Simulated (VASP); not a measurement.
ZrB2, 3 atoms in the cell. It takes space group P6/mmm (No. 191, hexagonal). Conventional cell: a = 3.172 Å, b = 3.172 Å, c = 3.542 Å, α = 90.00°, β = 90.00°, γ = 120.00°. Within 3.4 Å of Zr (site symmetry 6/mmm) lie 12 B at 2.55 Å and 6 Zr at 3.17 Å. B (site symmetry -6m2) has 3 B at 1.83 Å within 2.4 Å. 

- Program: VASP 6.6.1
- Task: electric field gradients
- Functional: PBE
- Potentials or basis: VASP PAW PBE potentials, release 64 (Zr_sv, B)
- Cutoff: 420 eV
- k mesh: 18 × 18 × 12
- Occupations: fermi-dirac, width 0.15 eV
- Spin: no spin polarisation
- Dipole correction: no
- Further INCAR settings: ALGO = Normal; EDIFF = 1e-08; NBANDS = 16

Potentials or basis: VASP PAW PBE potentials, release 64 (Zr_sv, B).

The run is started by

```bash
$ cat potpaw_PBE.64/Zr_sv/POTCAR potpaw_PBE.64/B/POTCAR > POTCAR
$ mpirun -np 1 vasp_std > vasp.out
```

Hardware: 1 thread of Intel(R) Xeon(R) Processor (Emerald Rapids) (shared host).

**Question.** Estimate the wall time of this run.

**Answer.** It took 65 s on 1 thread of Intel(R) Xeon(R) Processor (Emerald Rapids) (shared host), peak memory 0.21 GiB. Counts: scf iterations 16, k points 259.
